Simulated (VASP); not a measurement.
A run of VASP 6.6.1:

INCAR

```
SYSTEM = BaB2Ir2
  PREC = Accurate
  ENCUT = 520
  EDIFF = 1E-6
  ISMEAR = 0
  SIGMA = 0.05
  LREAL = .FALSE.
  LASPH = .TRUE.
  NELM = 80
  ALGO = Fast
  ISIF = 2
  LWAVE = .FALSE.
  LCHARG = .TRUE.
  GGA = PS
  LELF = .TRUE.
  LVHAR = .TRUE.
  NBANDS = 25
```

KPOINTS

```
Automatic mesh
0
G
  10 10 10
  0 0 0
```

The input POSCAR:

```
BaB2Ir2
1.0
   -1.9639073382      1.9639073382      5.7243878842
    1.9639073382     -1.9639073382      5.7243878842
    1.9639073382      1.9639073382     -5.7243878842
Ba B Ir
1 2 2
Direct
    0.0000000000      0.0000000000      0.0000000000
    0.3180228883      0.3180228883      0.0000000000
    0.6819771117      0.6819771117      0.0000000000
    0.7500000000      0.2500000000      0.5000000000
    0.2500000000      0.7500000000      0.5000000000
```

Potentials or basis: VASP PAW PBE potentials, release 64 (Ba_sv, B, Ir).

Run with:

```sh
$ cat potpaw_PBE.64/Ba_sv/POTCAR potpaw_PBE.64/B/POTCAR potpaw_PBE.64/Ir/POTCAR > POTCAR
$ mpirun -np 1 vasp_std > vasp.out
```

Hardware: 1 thread of AMD EPYC 7R13 Processor (Zen 3) (shared host).

Problem. How long does it take, and how much memory?

Solution. Run time: 9.4 min on 1 thread of AMD EPYC 7R13 Processor (Zen 3), with other jobs on the host, peak memory 0.46 GiB. Counts: scf iterations 19, k points 102.
